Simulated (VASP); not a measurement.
# GaSb (F-43m) in VASP: single point with PBE

Aim: the single point of GaSb with PBE.

Program: VASP 6.6.1. These are calculated values, not measurements. Logs are shortened: lines on timing, memory, paths and dates and some standing lists are left out, and cuts for length are marked.

### 1 The cell of the first run

Symmetry: F-43m, No. 216, cubic system. Conventional cell: a = 6.214 Å, b = 6.214 Å, c = 6.214 Å, α = 90.00°, β = 90.00°, γ = 90.00°. Within 3.5 Å of Ga (site symmetry -43m) lie 4 Sb at 2.69 Å. Within 3.5 Å of Sb (site symmetry -43m) lie 4 Ga at 2.69 Å.

### 2 Single point, PBE

File POSCAR:

```
GaSb
1.0
    0.0000000000      3.1071657095      3.1071657095
    3.1071657095      0.0000000000      3.1071657095
    3.1071657095      3.1071657095      0.0000000000
Ga Sb
1 1
Direct
    0.0000000000      0.0000000000      0.0000000000
    0.2500000000      0.2500000000      0.2500000000
```

File INCAR.step1:

```
SYSTEM = GaSb
ALGO = Normal ; EDIFF = 1E-6
ENCUT = 400 ; GGA = PE
GGA_COMPAT = .FALSE. ; ISIF = 2
ISMEAR = 0 ; LASPH = .TRUE.
LCHARG = .TRUE. ; LORBIT = 11
LREAL = .FALSE. ; LWAVE = .FALSE.
NBANDS = 16 ; NEDOS = 2001
NELM = 120 ; PREC = Accurate
SIGMA = 0.1
```

File KPOINTS.step1:

```
k-points
0
G
  12 12 12
  0 0 0
```

File INCAR.step2:

```
SYSTEM = GaSb
ALGO = Normal ; EDIFF = 1E-6
ENCUT = 400 ; GGA = PE
GGA_COMPAT = .FALSE. ; ICHARG = 11
ISIF = 2 ; ISMEAR = -5
LASPH = .TRUE. ; LCHARG = .FALSE.
LORBIT = 10 ; LREAL = .FALSE.
LWAVE = .FALSE. ; NEDOS = 1001
NELM = 120 ; PREC = Accurate
SIGMA = 0.1
```

File KPOINTS.step2:

```
k-points
0
G
  18 18 18
  0 0 0
```

Potentials or basis: VASP PAW PBE potentials, release 64 (Ga_d, Sb).

The run is started by

```
> cat potpaw_PBE.64/Ga_d/POTCAR potpaw_PBE.64/Sb/POTCAR > POTCAR
> cp INCAR.step1 INCAR
> cp KPOINTS.step1 KPOINTS
> mpirun -np 1 vasp_std > vasp.out
> cp INCAR.step2 INCAR
> cp KPOINTS.step2 KPOINTS
> mpirun -np 1 vasp_std > vasp.out
```

OUTCAR:

```text
SYSTEM = GaSb
   EDIFF = 1E-6
   ENCUT = 400
   GGA = PE
   ICHARG = 11
   ISIF = 2
   ISMEAR = -5
   LASPH = .TRUE.
   LORBIT = 10
   LREAL = .FALSE.
   NELM = 120
   PREC = Accurate

 ion  position               nearest neighbor table
   1  0.000  0.000  0.000-   2 2.69   2 2.69   2 2.69   2 2.69
   2  0.250  0.250  0.250-   1 2.69   1 2.69   1 2.69   1 2.69

  LATTYP: Found a face centered cubic cell.
 ALAT       =     6.2143314190

  Lattice vectors:

 A1 = (   0.0000000000,   3.1071657095,   3.1071657095)
 A2 = (   3.1071657095,   0.0000000000,   3.1071657095)
 A3 = (   3.1071657095,   3.1071657095,   0.0000000000)

Analysis of symmetry for initial positions (statically):
=====================================================================
 Subroutine PRICEL returns:
 Original cell was already a primitive cell.

 Routine SETGRP: Setting up the symmetry group for a
 face centered cubic supercell.

 Subroutine GETGRP returns: Found 24 space group operations
 (whereof 24 operations were pure point group operations)
 out of a pool of 48 trial point group operations.

The static configuration has the point symmetry T_d .

Analysis of symmetry for dynamics (positions and initial velocities):
=====================================================================
 Subroutine PRICEL returns:
 Original cell was already a primitive cell.

 Routine SETGRP: Setting up the symmetry group for a
 face centered cubic supercell.

 Subroutine GETGRP returns: Found 24 space group operations
 (whereof 24 operations were pure point group operations)
 out of a pool of 48 trial point group operations.

The dynamic configuration has the point symmetry T_d .

 Subroutine INISYM returns: Found 24 space group operations
 (whereof 24 operations are pure point group operations),
 and found     1 'primitive' translations

----------------------------------------------------------------------------------------

                                     Primitive cell

  volume of cell :      59.9961

  direct lattice vectors                    reciprocal lattice vectors
     0.000000000  3.107165709  3.107165709    -0.160918357  0.160918357  0.160918357
     3.107165709  0.000000000  3.107165709     0.160918357 -0.160918357  0.160918357
     3.107165709  3.107165709  0.000000000     0.160918357  0.160918357 -0.160918357

  length of vectors
     4.394195887  4.394195887  4.394195887     0.278718770  0.278718770  0.278718770

  position of ions in fractional coordinates (direct lattice)
     0.000000000  0.000000000  0.000000000
     0.250000000  0.250000000  0.250000000

  ion indices of the primitive-cell ions
   primitive index   ion index
                 1           1
                 2           2

----------------------------------------------------------------------------------------

 KPOINTS: k-points

Automatic generation of k-mesh.
 Grid dimensions read from file:
 generate k-points for:   18   18   18

 Generating k-lattice:

  Cartesian coordinates                     Fractional coordinates (reciprocal lattice)
    -0.008939909  0.008939909  0.008939909     0.055555556  0.000000000  0.000000000
     0.008939909 -0.008939909  0.008939909     0.000000000  0.055555556  0.000000000
     0.008939909  0.008939909 -0.008939909     0.000000000  0.000000000  0.055555556

  Length of vectors
     0.015484376  0.015484376  0.015484376

  Shift w.r.t. Gamma in fractional coordinates (k-lattice)
     0.000000000  0.000000000  0.000000000

 TETIRR: Found    806 inequivalent tetrahedra from    34992

 Subroutine IBZKPT returns following result:
 ===========================================

 Found    195 irreducible k-points:

 Following reciprocal coordinates:
            Coordinates               Weight
  0.000000  0.000000  0.000000      1.000000
  0.055556  0.000000  0.000000      8.000000
  0.111111  0.000000  0.000000      8.000000
  0.166667  0.000000  0.000000      8.000000
  0.222222  0.000000  0.000000      8.000000
  0.277778  0.000000  0.000000      8.000000
[... 16 lines left out ...]
 -0.277778  0.055556  0.000000     24.000000
 -0.222222  0.055556  0.000000     24.000000
 [... further k-points ...]
   k-points           NKPTS =    195   k-points in BZ     NKDIM =    195   number of bands    NBANDS=     13
   number of dos      NEDOS =   1001   number of ions     NIONS =      2
   total plane-waves  NPLWV =  27000
   dimension x,y,z NGX =    30 NGY =   30 NGZ =   30
   dimension x,y,z NGXF=    60 NGYF=   60 NGZF=   60
   ions per type =               1   1
   NGX,Y,Z   is equivalent  to a cutoff of  11.35, 11.35, 11.35 a.u.
   NGXF,Y,Z  is equivalent  to a cutoff of  22.70, 22.70, 22.70 a.u.
 SYSTEM =  GaSb
   PREC   = accura    normal or accurate (medium, high low for compatibility)
   ISTART =      0    job   : 0-new  1-cont  2-samecut
   ICHARG =     11    charge: 1-file 2-atom 10-const
   ISPIN  =      1    spin polarized calculation?
   LNONCOLLINEAR =      F non collinear calculations
   LSORBIT =      F    spin-orbit coupling
   LASPH  =      T    aspherical Exc in radial PAW
   ENCUT  =  400.0 eV  29.40 Ry    5.42 a.u.   7.17  7.17  7.17*2*pi/ulx,y,z
   NELM   =    120;   NELMIN=  2; NELMDL=  0     # of ELM steps
   EDIFF  = 0.1E-05   stopping-criterion for ELM
   LREAL  =      F    real-space projection
   EDIFFG = 0.1E-04   stopping-criterion for IOM
   NSW    =      0    number of steps for IOM
   IBRION =     -1    ionic relax: 0-MD 1-quasi-New 2-CG
   NFREE  =      0    steps in history (QN), initial steepest desc. (CG)
   ISIF   =      2    stress and relaxation
   ISYM   =      2    0-nonsym 1-usesym 2-fastsym
   POTIM  = 0.5000    time-step for ionic-motion
   TEBEG  =    0.0;   TEEND  =   0.0 temperature during run
   PSTRESS=    0.0 pullay stress
   NELECT =      18.0000    total number of electrons
   NUPDOWN=      -1.0000    fix difference up-down
   EMIN   =  10.00;   EMAX   =-10.00  energy-range for DOS
   EFERMI =   0.00;   METHOD = LEGACY
   ISMEAR =    -5;   SIGMA  =   0.10  broadening in eV -4-tet -1-fermi 0-gaus
   EFERMI_NEDOS =   21; number of points for ismear=-14 and -15
   IALGO  =     38    algorithm
   IMIX   =      4    mixing-type and parameters
     AMIX     =   0.40;   BMIX     =  1.00
     AMIX_MAG =   1.60;   BMIX_MAG =  1.00
  volume/ion in A,a.u.               =      30.00       202.44
  Fermi-wavevector in a.u.,A,eV,Ry     =   1.095951  2.071048 16.342083  1.201109
  Thomas-Fermi vector in A             =   2.232284
   LORBIT       =     10    0 simple, 1 ext, 2 COOP (PROOUT), +10 PAW based schemes
   GGA     = PE    functional components
   LHFCALC =     F    Hartree Fock is set to
   AEXX    =    0.0000 exact exchange contribution
   IVDW    =     0    specifies the selected vdW correction
   LEPSILON=     F    determine dielectric tensor
   LRPA    =     F    only Hartree local field effects (RPA)
 non-spin polarized calculation
 Fermi weights with tetrahedron method with Bloechl corrections
  energy-cutoff  :      400.00
  volume of cell :       60.00
 maximum number of plane-waves:      1113
 NGX is ok and might be reduce to    30

 number of electron      18.0000017 magnetization

 Free energy of the ion-electron system (eV)
  ---------------------------------------------------
  ext. energy  EPLUGINS =         0.00000000
  ---------------------------------------------------
  free energy    TOTEN  =        -7.37178338 eV

  energy without entropy =       -7.37178338  energy(sigma->0) =       -7.37178338

 E-fermi :   4.4033     XC(G=0):  -8.8862

 val. band max:        4.4022392622   @ k =   0.0000   0.0000   0.0000
 cond. band min:       4.4022395959   @ k =   0.0000   0.0000   0.0000
 fundamental gap:      0.0000003337
 Fermi energy:         4.4033070396

 k-point     1 :       0.0000    0.0000    0.0000
  band No.  band energies     occupation
      1     -10.5441      2.00000
      2     -10.5440      2.00000
      3     -10.5440      2.00000
      4     -10.5003      2.00000
      5     -10.5003      2.00000
      6      -6.7588      2.00000
      7       4.1098      2.00000
      8       4.4022      2.00000
      9       4.4022      2.00000
     10       4.4022      0.00001
     11       7.1890      0.00000
     12       7.1890      0.00000
     13       7.1890      0.00000

 k-point     2 :       0.0556    0.0000    0.0000
  band No.  band energies     occupation
      1     -10.5448      2.00000
      2     -10.5438      2.00000
      3     -10.5438      2.00000
      4     -10.5005      2.00000
      5     -10.5005      2.00000
      6      -6.7288      2.00000
      7       3.4326      2.00000
      8       4.3496      2.00000
      9       4.3496      2.00000
     10       4.9097     -0.00000
     11       7.2623      0.00000
     12       7.2623      0.00000
     13       7.2770      0.00000

 k-point     3 :       0.1111    0.0000    0.0000
  band No.  band energies     occupation
      1     -10.5467      2.00000
      2     -10.5429      2.00000
      3     -10.5429      2.00000
      4     -10.5006      2.00000
      5     -10.5006      2.00000
      6      -6.6394      2.00000
      7       2.5678      2.00000
      8       4.2117      2.00000
      9       4.2117      2.00000
     10       5.2355      0.00000
     11       7.4540      0.00000
     12       7.4540      0.00000
     13       7.6161      0.00000
[... 305 lines left out ...]
 k-point    23 :      -0.2778    0.0556    0.0000
  band No.  band energies     occupation
      1     -10.5592      2.00000
      2     -10.5379      2.00000
      3     -10.5372      2.00000
      4     -10.5013      2.00000
      5     -10.5004      2.00000
      6      -5.9449      2.00000
      7      -0.1913      2.00000
      8       3.1869      2.00000
      9       3.7094      2.00000
     10       5.2741      0.00000
     11       8.0173      0.00000
     12       8.2156      0.00000
     13       9.9835      0.00000

 k-point    24 :      -0.2222    0.0556    0.0000
  band No.  band energies     occupation
      1     -10.5555      2.00000
      2     -10.5396      2.00000
      3     -10.5386      2.00000
      4     -10.5013      2.00000
      5     -10.5004      2.00000
      6      -6.1946      2.00000
      7       0.5532      2.00000
      8       3.3519      2.00000
      9       3.8972      2.00000
     10       5.3976      0.00000
     11       7.8524      0.00000
     12       8.0837      0.00000
     13       9.2726      0.00000

 [... further k-points ...]

------------------------ aborting loop because EDIFF is reached ----------------------------------------

  FORCE on cell =-STRESS in cart. coord.  units (eV):
  Direction    XX          YY          ZZ          XY          YZ          ZX
  --------------------------------------------------------------------------------------
  -------------------------------------------------------------------------------------
  Total       -0.0728569     -0.0728569     -0.0728569      0.0000000      0.0000000      0.0000000
  in kB       -1.9456195     -1.9456195     -1.9456195      0.0000000      0.0000000      0.0000000
  external PRESSURE =      -1.9456195 kB  Pullay stress =       0.0000000 kB

 VOLUME and BASIS-vectors are now :
 -----------------------------------------------------------------------------
  energy-cutoff  :      400.00
  volume of cell :       60.00
      direct lattice vectors                 reciprocal lattice vectors
     0.000000000  3.107165709  3.107165709    -0.160918357  0.160918357  0.160918357
     3.107165709  0.000000000  3.107165709     0.160918357 -0.160918357  0.160918357
     3.107165709  3.107165709  0.000000000     0.160918357  0.160918357 -0.160918357

 POSITION                                       TOTAL-FORCE (eV/Angst)
 -----------------------------------------------------------------------------------
      0.00000      0.00000      0.00000        -0.000000     -0.000000     -0.000000
      1.55358      1.55358      1.55358         0.000000      0.000000      0.000000
 -----------------------------------------------------------------------------------
    total drift:                               -0.000000     -0.000000     -0.000000

  FREE ENERGIE OF THE ION-ELECTRON SYSTEM (eV)
  ---------------------------------------------------
  free  energy   TOTEN  =        -7.3717833762 eV

  energy  without entropy=       -7.3717833762  energy(sigma->0) =       -7.37178338

 total charge

# of ion       s       p       d       tot
------------------------------------------
    1        0.913   0.722   9.957  11.592
    2        1.135   1.310   0.025   2.470
--------------------------------------------------
tot          2.047   2.032   9.982  14.062
```

It took 1.9 min on 1 thread of Intel Xeon (Emerald Rapids), shared host; peak memory 0.25 GiB.

Results:

```yaml
Valence_electrons_inside_the_program's_atomic_spheres: Ga 11.59; Sb 2.47
```

Levels at points of the mesh, in eV from the Fermi level:
```tsv
k point	band 6	band 7	band 8	band 9	band 10	band 11	band 12	band 13
(0.00, 0.00, 0.00)	-11.16	-0.29	0.00	0.00	0.00	2.79	2.79	2.79
(0.50, 0.00, 0.00)	-9.66	-6.14	-1.08	-1.08	0.31	3.74	3.74	6.49
(0.50, 0.50, 0.00)	-8.89	-6.61	-2.42	-2.42	0.95	1.34	8.38	8.38
```

Caveat: spin-orbit coupling is left out, which moves the levels of the heavy elements.
